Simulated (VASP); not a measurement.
# Be3Te (P3m1) in VASP: relaxation of cell and atoms with PBE

Aim: the relaxation of cell and atoms of Be3Te with PBE.

Everything below comes from runs of VASP 6.6.1. Logs are shortened: lines on timing, memory, paths and dates and some standing lists are left out, and cuts for length are marked.

## 1. The cell of the first run

It takes space group P3m1 (No. 156, trigonal). The conventional cell has a = 3.776 Å, b = 3.776 Å, c = 4.504 Å, α = 90.00°, β = 90.00°, γ = 120.00°. Within 2.4 Å of Be (site symmetry m) lie 4 Be at 1.81 to 1.97 Å. Te (site symmetry 3m) has 24 Be at 2.79 to 4.12 Å and 6 Te at 3.78 Å within 4.2 Å.

The cell was generated, and may not be a known phase.

## 2. Relaxation of cell and atoms, PBE

File INCAR:

```
PREC = Accurate ; ENCUT = 600
EDIFF = 1E-7 ; ISMEAR = 0
SIGMA = 0.2 ; LREAL = False
LASPH = True ; NELM = 120
ALGO = Normal ; ISIF = 3
LWAVE = False ; LCHARG = False
GGA = PE ; IBRION = 2
NSW = 36 ; EDIFFG = -0.08
GGA_COMPAT = False ; NELMIN = 4
```

File KPOINTS:

```
Automatic mesh
0
Gamma
  6 6 4
```

File POSCAR:

```
Be3Te
1.0
    3.7762884500      0.0000000000      0.0000000000
   -1.8881442300      3.2703617300      0.0000000000
    0.0000000000      0.0000000000      4.5038071600
Be Te
3 1
Direct
    0.8403901700      0.1596098300      0.4555784000
    0.8403901700      0.6807803400      0.4555784000
    0.3192196600      0.1596098300      0.4555784000
    0.3333333300      0.6666666700      0.9990871900
```

Potentials or basis: VASP PAW PBE potentials, release 64 (Be, Te).

Command:

```console
> cat potpaw_PBE.64/Be/POTCAR potpaw_PBE.64/Te/POTCAR > POTCAR
> mpirun -np 1 vasp_std > vasp.out
```

OUTCAR:

```text
PREC = Accurate
   ENCUT = 600
   EDIFF = 1E-7
   ISMEAR = 0
   LREAL = False
   LASPH = True
   NELM = 120
   ISIF = 3
   GGA = PE
   IBRION = 2
   NSW = 36
   EDIFFG = -0.08
   NELMIN = 4

 ion  position               nearest neighbor table
   1  0.840  0.160  0.456-   3 1.81   2 1.81   3 1.97   2 1.97   4 2.79   4 2.79
   2  0.840  0.681  0.456-   3 1.81   1 1.81   3 1.97   1 1.97   4 2.79   4 2.79
   3  0.319  0.160  0.456-   2 1.81   1 1.81   2 1.97   1 1.97   4 2.79   4 2.79
   4  0.333  0.667  0.999-   2 2.79   3 2.79   1 2.79   1 2.79   2 2.79   3 2.79

  LATTYP: Found a hexagonal cell.
 ALAT       =     3.7762884500
 C/A-ratio  =     1.1926544330

  Lattice vectors:

 A1 = (   3.7762884500,   0.0000000000,   0.0000000000)
 A2 = (  -1.8881442300,   3.2703617300,   0.0000000000)
 A3 = (   0.0000000000,   0.0000000000,   4.5038071600)

Analysis of symmetry for initial positions (statically):
=====================================================================
 Subroutine PRICEL returns:
 Original cell was already a primitive cell.

 Routine SETGRP: Setting up the symmetry group for a
 hexagonal supercell.

 Subroutine GETGRP returns: Found  6 space group operations
 (whereof  6 operations were pure point group operations)
 out of a pool of 24 trial point group operations.

The static configuration has the point symmetry C_3v.

Analysis of symmetry for dynamics (positions and initial velocities):
=====================================================================
 Subroutine PRICEL returns:
 Original cell was already a primitive cell.

 Routine SETGRP: Setting up the symmetry group for a
 hexagonal supercell.

 Subroutine GETGRP returns: Found  6 space group operations
 (whereof  6 operations were pure point group operations)
 out of a pool of 24 trial point group operations.

The dynamic configuration has the point symmetry C_3v.

 Subroutine INISYM returns: Found  6 space group operations
 (whereof  6 operations are pure point group operations),
 and found     1 'primitive' translations

----------------------------------------------------------------------------------------

                                     Primitive cell

  volume of cell :      55.6212

  direct lattice vectors                    reciprocal lattice vectors
     3.776288450  0.000000000  0.000000000     0.264810280  0.152888287  0.000000000
    -1.888144230  3.270361730  0.000000000     0.000000000  0.305776572  0.000000000
     0.000000000  0.000000000  4.503807160     0.000000000  0.000000000  0.222034373
[... 93 lines left out ...]
   ISIF   =      3    stress and relaxation
   ISYM   =      2    0-nonsym 1-usesym 2-fastsym
   POTIM  = 0.5000    time-step for ionic-motion
   TEBEG  =    0.0;   TEEND  =   0.0 temperature during run
   PSTRESS=    0.0 pullay stress
   NELECT =      12.0000    total number of electrons
   NUPDOWN=      -1.0000    fix difference up-down
   EMIN   =  10.00;   EMAX   =-10.00  energy-range for DOS
   EFERMI =   0.00;   METHOD = LEGACY
   ISMEAR =     0;   SIGMA  =   0.20  broadening in eV -4-tet -1-fermi 0-gaus
   EFERMI_NEDOS =   21; number of points for ismear=-14 and -15
   IALGO  =     38    algorithm
   IMIX   =      4    mixing-type and parameters
     AMIX     =   0.40;   BMIX     =  1.00
     AMIX_MAG =   1.60;   BMIX_MAG =  1.00
  volume/ion in A,a.u.               =      13.91        93.84
  Fermi-wavevector in a.u.,A,eV,Ry     =   0.981872  1.855470 13.117012  0.964073
  Thomas-Fermi vector in A             =   2.112912
   LORBIT       =      0    0 simple, 1 ext, 2 COOP (PROOUT), +10 PAW based schemes
   GGA     = PE    functional components
   LHFCALC =     F    Hartree Fock is set to
   AEXX    =    0.0000 exact exchange contribution
   IVDW    =     0    specifies the selected vdW correction
   LEPSILON=     F    determine dielectric tensor
   LRPA    =     F    only Hartree local field effects (RPA)
 conjugate gradient relaxation of ions
 non-spin polarized calculation
 Gauss-broadening in eV      SIGMA  =   0.20
  energy-cutoff  :      600.00
  volume of cell :       55.62
 maximum number of plane-waves:      1878
   NGX = 15   NGY = 15   NGZ = 17

--------------------------------------- Ionic step        1  -------------------------------------------

 number of electron      12.0000001 magnetization

 Free energy of the ion-electron system (eV)
  ---------------------------------------------------
  ext. energy  EPLUGINS =         0.00000000
  ---------------------------------------------------
  free energy    TOTEN  =       -11.33896699 eV

  energy without entropy =      -11.33268479  energy(sigma->0) =      -11.33582589

------------------------ aborting loop because EDIFF is reached ----------------------------------------

  FORCE on cell =-STRESS in cart. coord.  units (eV):
  Direction    XX          YY          ZZ          XY          YZ          ZX
  --------------------------------------------------------------------------------------
  -------------------------------------------------------------------------------------
  Total       10.5500722     10.5500722     -5.5709894     -0.0000000      0.0000000      0.0000000
  in kB      303.8962037    303.8962037   -160.4730766     -0.0000005      0.0000000      0.0000000
  external PRESSURE =     149.1064436 kB  Pullay stress =       0.0000000 kB
[... 95 lines left out ...]
  FREE ENERGIE OF THE ION-ELECTRON SYSTEM (eV)
  ---------------------------------------------------
  free  energy   TOTEN  =       -12.7427835082 eV

  energy  without entropy=      -12.7340821851  energy(sigma->0) =      -12.73843285

[... ionic steps 4 to 10 ...]

--------------------------------------- Ionic step       11  -------------------------------------------

 number of electron      11.9999999 magnetization

------------------------ aborting loop because EDIFF is reached ----------------------------------------
[... 71 lines left out ...]
--------------------------------------- Ionic step       13  -------------------------------------------

 number of electron      11.9999999 magnetization

 Free energy of the ion-electron system (eV)
  ---------------------------------------------------
  ext. energy  EPLUGINS =         0.00000000
  ---------------------------------------------------
  free energy    TOTEN  =       -13.15266554 eV

  energy without entropy =      -13.15044952  energy(sigma->0) =      -13.15155753

 E-fermi :   5.3341     XC(G=0):  -9.1524

 val. band max:        4.6966400219   @ k =   0.1667  -0.0000   0.5000
 cond. band min:       5.3972646418   @ k =   0.5000   0.0000   0.0000
 fundamental gap:      0.7006246199
 Fermi energy:         5.3340696937

 k-point     1 :       0.0000    0.0000    0.0000
  band No.  band energies     occupation
      1      -7.7676      2.00000
      2       0.8490      2.00000
      3       1.9336      2.00000
      4       1.9336      2.00000
      5       2.1195      2.00000
      6       3.0699      2.00000
      7       6.3824      0.00000
      8       8.0737      0.00000
      9       8.0737      0.00000
     10       9.2732      0.00000
[... 328 lines left out ...]
  FREE ENERGIE OF THE ION-ELECTRON SYSTEM (eV)
  ---------------------------------------------------
  free  energy   TOTEN  =       -13.1526655406 eV

  energy  without entropy=      -13.1504495213  energy(sigma->0) =      -13.15155753

 reached required accuracy - stopping structural energy minimisation
```

OSZICAR:

```text
N       E                     dE             d eps       ncg     rms          rms(c)
DAV:   1     0.298177420621E+02    0.29818E+02   -0.52203E+03   480   0.110E+03
DAV:   2    -0.126121367653E+02   -0.42430E+02   -0.41080E+02   674   0.156E+02
DAV:   3    -0.145465110720E+02   -0.19344E+01   -0.19155E+01   672   0.370E+01
[... 133 lines left out ...]
DAV:   4    -0.131526607334E+02    0.95801E-04   -0.50498E-04   592   0.132E-01    0.396E-02
DAV:   5    -0.131526643807E+02   -0.36473E-05   -0.27144E-05   528   0.379E-02    0.116E-02
DAV:   6    -0.131526652794E+02   -0.89876E-06   -0.15990E-06   612   0.979E-03    0.460E-03
DAV:   7    -0.131526655156E+02   -0.23620E-06   -0.28326E-07   510   0.345E-03    0.753E-04
DAV:   8    -0.131526655406E+02   -0.25012E-07   -0.21578E-08   272   0.106E-03
  13 F= -.13152666E+02 E0= -.13151558E+02  d E =-.490246E-02
```

It took 2.5 min on 1 thread of Intel Xeon 8481C, shared host; peak memory 0.2 GiB.

Results:

| Property | Result |
| --- | --- |
| Free energy | -13.1527 eV |
| Relaxed volume | 16.92 Å³/atom |
| Relaxed cell | a = 4.236 Å, b = 4.236 Å, c = 4.354 Å, α = 90.00°, β = 90.00°, γ = 120.00° |
| Space group after relaxing (to 0.1 Å) | P6mm (No. 183) |
| Energy gained by relaxing | 453.4 meV/atom |
| Ionic steps | 13 |
| Pressure after relaxing | -0.3 GPa |
| Largest force after relaxing | 0.060 eV/Å |
| Band gap on the k mesh | zero (bands 6 and 7 overlap by 0.24 eV) |

Forces in eV/Å, atoms in the order of the input:
```
Be  -0.050  0.029 -0.015
Be   0.000 -0.058 -0.015
Be   0.050  0.029 -0.015
Te   0.000  0.000  0.045
```

Stress tensor (GPa, compression positive):
```
-0.59  0.00  0.00
 0.00 -0.59  0.00
 0.00  0.00  0.25
```

Step by step:
```csv
step,energy change (eV),largest force (eV/Å),pressure (GPa),volume (Å³)
1,0.0000,2.5190,14.91,55.62
2,-1.3529,2.0489,-2.09,65.93
3,-1.4038,1.6482,-0.30,63.84
4,-1.6700,0.6902,-2.42,65.00
5,-1.6700,0.6991,-2.39,64.98
6,-1.7174,0.5350,-0.15,62.92
7,-1.7261,0.3711,1.47,61.64
8,-1.7526,0.2434,1.65,62.11
9,-1.7724,0.2800,2.17,62.84
10,-1.7966,0.1296,0.99,64.57
11,-1.8048,0.1920,-1.19,68.77
12,-1.8088,0.0904,-0.53,67.34
13,-1.8137,0.0596,-0.31,67.66
```

Final structure:
```xyz
4
Lattice="4.2364 0.0000 0.0000 -2.1182 3.6688 0.0000 0.0000 0.0000 4.3536" Properties=species:S:1:pos:R:3 pbc="T T T"
Be    3.1794    0.6102    1.8689
Be    2.1182    2.4483    1.8689
Be    1.0570    0.6102    1.8689
Te    0.0000    2.4459    0.3396
```

Caveat: the volume moved by over 15 % at a fixed basis, so the end points are rough; semilocal functionals underestimate gaps, and a narrow one can read as zero; spin-orbit coupling is left out, which moves the levels of the heavy elements; the relaxation stopped at a loose force limit of 0.08 eV/Å, so its end isn't a converged minimum.

The gap in the log of VASP goes by the Fermi energy; the results here count the filled bands.